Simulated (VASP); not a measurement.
# WSeS in VASP: notebook

The runs below take WSeS through single point, with PBEsol.

Everything below comes from runs of VASP 6.6.1. Logs are shortened: lines on timing, memory, paths and dates and some standing lists are left out, and cuts for length are marked.

### Step 1. The cell of the first run

The cell holds a slab with vacuum, 3 atoms: a = 3.263 Å, b = 3.263 Å, c = 30.533 Å, α = 90.00°, β = 90.00°, γ = 120.00°.

### Step 2. Single point, PBEsol

Input file INCAR:

```
  PREC = Accurate
  ENCUT = 400
  EDIFF = 1E-6
  ISMEAR = 1
  SIGMA = 0.5
  LREAL = F
  LASPH = T
  NELM = 120
  ALGO = Normal
  ISIF = 2
  LWAVE = F
  LCHARG = F
  LDIPOL = T
  IDIPOL = 3
  DIPOL = 0.5 0.5 0.295
  GGA = PS
  NBANDS = 20
  GGA_COMPAT = F
  NELMDL = -8
```

Input file KPOINTS:

```
regular mesh
0
Gamma
  6 6 1
```

Input file POSCAR:

```
WSeS
1.0
    3.2628297587      0.0000000000      0.0000000000
   -1.6314148794      2.8256934593      0.0000000000
    0.0000000000      0.0000000000     30.5333788144
W S Se
1 1 1
Direct
    0.0000000000      0.0000000000      0.2971836955
    0.3333333333      0.6666666667      0.3465573520
    0.6666666667      0.3333333333      0.2405371113
```

Potentials or basis: VASP PAW PBE potentials, release 64 (W_sv, S, Se).

Launch:

```console
$ cat potpaw_PBE.64/W_sv/POTCAR potpaw_PBE.64/S/POTCAR potpaw_PBE.64/Se/POTCAR > POTCAR
$ mpirun -np 1 vasp_std > vasp.out
```

OUTCAR:

```text
PREC = Accurate
   ENCUT = 400
   EDIFF = 1E-6
   ISMEAR = 1
   LREAL = F
   LASPH = T
   NELM = 120
   ISIF = 2
   GGA = PS
   NELMDL = -8

 ion  position               nearest neighbor table
   1  0.000  0.000  0.297-   2 2.41   2 2.41   2 2.41   3 2.56   3 2.56   3 2.56
   2  0.333  0.667  0.347-   1 2.41   1 2.41   1 2.41
   3  0.667  0.333  0.241-   1 2.56   1 2.56   1 2.56

  LATTYP: Found a hexagonal cell.
 ALAT       =     3.2628297587
 C/A-ratio  =     9.3579441995

  Lattice vectors:

 A1 = (   3.2628297587,   0.0000000000,   0.0000000000)
 A2 = (  -1.6314148794,   2.8256934593,   0.0000000000)
 A3 = (   0.0000000000,   0.0000000000,  30.5333788144)

Analysis of symmetry for initial positions (statically):
=====================================================================
 Subroutine PRICEL returns:
 Original cell was already a primitive cell.

 Routine SETGRP: Setting up the symmetry group for a
 hexagonal supercell.

 Subroutine GETGRP returns: Found  6 space group operations
 (whereof  6 operations were pure point group operations)
 out of a pool of 24 trial point group operations.

The static configuration has the point symmetry C_3v.

Analysis of symmetry for dynamics (positions and initial velocities):
=====================================================================
 Subroutine PRICEL returns:
 Original cell was already a primitive cell.

 Routine SETGRP: Setting up the symmetry group for a
 hexagonal supercell.

 Subroutine GETGRP returns: Found  6 space group operations
 (whereof  6 operations were pure point group operations)
 out of a pool of 24 trial point group operations.

The dynamic configuration has the point symmetry C_3v.

 Subroutine INISYM returns: Found  6 space group operations
 (whereof  6 operations are pure point group operations),
 and found     1 'primitive' translations

----------------------------------------------------------------------------------------

                                     Primitive cell

  volume of cell :     281.5103

  direct lattice vectors                    reciprocal lattice vectors
     3.262829759  0.000000000  0.000000000     0.306482432  0.176947715  0.000000000
    -1.631414879  2.825693459  0.000000000     0.000000000  0.353895429  0.000000000
[... 64 lines left out ...]
   LNONCOLLINEAR =      F non collinear calculations
   LSORBIT =      F    spin-orbit coupling
   LASPH  =      T    aspherical Exc in radial PAW
   ENCUT  =  400.0 eV  29.40 Ry    5.42 a.u.   5.32  5.32 49.79*2*pi/ulx,y,z
   NELM   =    120;   NELMIN=  2; NELMDL= -8     # of ELM steps
   EDIFF  = 0.1E-05   stopping-criterion for ELM
   LREAL  =      F    real-space projection
[... 7 lines left out ...]
   TEBEG  =    0.0;   TEEND  =   0.0 temperature during run
   PSTRESS=    0.0 pullay stress
   NELECT =      26.0000    total number of electrons
   NUPDOWN=      -1.0000    fix difference up-down
   EMIN   =  10.00;   EMAX   =-10.00  energy-range for DOS
   EFERMI =   0.00;   METHOD = LEGACY
   ISMEAR =     1;   SIGMA  =   0.50  broadening in eV -4-tet -1-fermi 0-gaus
   EFERMI_NEDOS =   21; number of points for ismear=-14 and -15
   IALGO  =     38    algorithm
   IMIX   =      4    mixing-type and parameters
     AMIX     =   0.40;   BMIX     =  1.00
     AMIX_MAG =   1.60;   BMIX_MAG =  1.00
  volume/ion in A,a.u.               =      93.84       633.24
  Fermi-wavevector in a.u.,A,eV,Ry     =   0.740005  1.398406  7.450646  0.547607
  Thomas-Fermi vector in A             =   1.834303
   LORBIT       =      0    0 simple, 1 ext, 2 COOP (PROOUT), +10 PAW based schemes
   GGA     = PS    functional components
   LHFCALC =     F    Hartree Fock is set to
   AEXX    =    0.0000 exact exchange contribution
   IVDW    =     0    specifies the selected vdW correction
   LEPSILON=     F    determine dielectric tensor
   LRPA    =     F    only Hartree local field effects (RPA)
 non-spin polarized calculation
 Methfessel and Paxton  Order N= 1 SIGMA  =   0.50
  energy-cutoff  :      400.00
  volume of cell :      281.51
 maximum number of plane-waves:      5163
 NGX is ok and might be reduce to    24
   NGX = 11   NGY = 11   NGZ = 99

 number of electron      26.0000000 magnetization

 dipolmoment           0.000000      0.000000      0.028003 electrons x Angstroem

 Free energy of the ion-electron system (eV)
  ---------------------------------------------------
  ext. energy  EPLUGINS =         0.00000000
  ---------------------------------------------------
  free energy    TOTEN  =       -23.38116047 eV

  energy without entropy =      -23.43552313  energy(sigma->0) =      -23.39928136

 E-fermi :  -2.3759     XC(G=0):  -2.5917

 val. band max:       -2.3788379782   @ k =   0.0000   0.0000   0.0000
 cond. band min:      -2.1409882441   @ k =   0.1667   0.1667   0.0000
 fundamental gap:      0.2378497341
 Fermi energy:        -2.3759241191

 k-point     1 :       0.0000    0.0000    0.0000
  band No.  band energies     occupation
      1     -77.1339      2.00000
      2     -41.2948      2.00000
      3     -41.2948      2.00000
      4     -41.2684      2.00000
      5     -17.7694      2.00000
      6     -16.3661      2.00000
[... 150 lines left out ...]
     19       5.3957     -0.00000
     20       5.6906     -0.00000

------------------------ aborting loop because EDIFF is reached ----------------------------------------

 vacuum level on the upper side and lower side of the slab       (xc-potential included)         0.261        -0.278

  FORCE on cell =-STRESS in cart. coord.  units (eV):
  Direction    XX          YY          ZZ          XY          YZ          ZX
  --------------------------------------------------------------------------------------
  -------------------------------------------------------------------------------------
  Total       -1.4042968     -1.4042968     -0.0383352      0.0000000      0.0000000     -0.0000000
  in kB       -7.9923622     -7.9923622     -0.2181794      0.0000000      0.0000000     -0.0000000
  external PRESSURE =      -5.4009679 kB  Pullay stress =       0.0000000 kB

 VOLUME and BASIS-vectors are now :
 -----------------------------------------------------------------------------
  energy-cutoff  :      400.00
  volume of cell :      281.51
      direct lattice vectors                 reciprocal lattice vectors
     3.262829759  0.000000000  0.000000000     0.306482432  0.176947715  0.000000000
    -1.631414879  2.825693459  0.000000000     0.000000000  0.353895429  0.000000000
     0.000000000  0.000000000 30.533378814     0.000000000  0.000000000  0.032751043

 POSITION                                       TOTAL-FORCE (eV/Angst)
 -----------------------------------------------------------------------------------
      0.00000      0.00000      9.07402        -0.000000     -0.000000     -0.062145
     -0.00000      1.88380     10.58157         0.000000     -0.000000      0.029317
      1.63141      0.94190      7.34441        -0.000000      0.000000      0.032828
 -----------------------------------------------------------------------------------
    total drift:                                0.000000      0.000000      0.000820

  FREE ENERGIE OF THE ION-ELECTRON SYSTEM (eV)
  ---------------------------------------------------
  free  energy   TOTEN  =       -23.3811604708 eV

  energy  without entropy=      -23.4355231293  energy(sigma->0) =      -23.39928136

 vacuum level on the upper side and lower side of the slab         2.647         2.097
```

OSZICAR:

```text
N       E                     dE             d eps       ncg     rms          rms(c)
DAV:   1     0.156695781009E+03    0.15670E+03   -0.11690E+04   336   0.802E+02
DAV:   2    -0.758952793628E+01   -0.16429E+03   -0.15979E+03   388   0.200E+02
DAV:   3    -0.243602095300E+02   -0.16771E+02   -0.16692E+02   380   0.630E+01
[... 19 lines left out ...]
DAV:  23    -0.233811497533E+02   -0.50438E-05   -0.14230E-07   280   0.139E-03    0.612E-04
DAV:  24    -0.233811562980E+02   -0.65447E-05   -0.17799E-07   264   0.115E-03    0.436E-04
DAV:  25    -0.233811583097E+02   -0.20117E-05   -0.28300E-08   248   0.555E-04    0.279E-04
DAV:  26    -0.233811595261E+02   -0.12163E-05   -0.17047E-08   232   0.343E-04    0.832E-05
DAV:  27    -0.233811604708E+02   -0.94470E-06   -0.15443E-08   232   0.306E-04
   1 F= -.23381160E+02 E0= -.23399281E+02  d E =0.543627E-01
```

stdout:

```text
POSCAR found type information on POSCAR W S Se
 POSCAR found :  3 types and       3 ions
 scaLAPACK will be used
 -----------------------------------------------------------------------------
|                                                                             |
|                                                                             |
|     You enforced a specific xc type in the INCAR file but a different       |
|     I HOPE YOU KNOW WHAT YOU ARE DOING!                                     |
|                                                                             |
 -----------------------------------------------------------------------------

 LDA part: xc-table for (Slater+PW92), standard interpolation
 POSCAR, INCAR and KPOINTS ok, starting setup
 FFT: planning ... GRIDC
 FFT: planning ... GRID_SOFT
 FFT: planning ... GRID
 WAVECAR not read
 entering main loop
```

Run time: 1.7 min. Hardware: 1 thread of Intel Xeon (Emerald Rapids), shared host; peak memory 0.33 GiB.

Results:

- Free energy: -23.3812 eV
- Largest force: 0.062 eV/Å
- Band gap on the k mesh: zero (bands 13 and 14 overlap by 0.60 eV)

Forces in eV/Å, atoms in the order of the input:
```
W    0.000  0.000 -0.062
S    0.000  0.000  0.029
Se   0.000  0.000  0.033
```

Caveat: the k points lie up to 0.37 Å⁻¹ apart, too coarse for converged energies and pressures of a metal; the PAW data sets were made with another functional, which shifts forces and pressure a little; spin-orbit coupling is left out, which moves the levels of the heavy elements.

[end of part 1 of 3]

The gap in the log of VASP goes by the Fermi energy; the results here count the filled bands.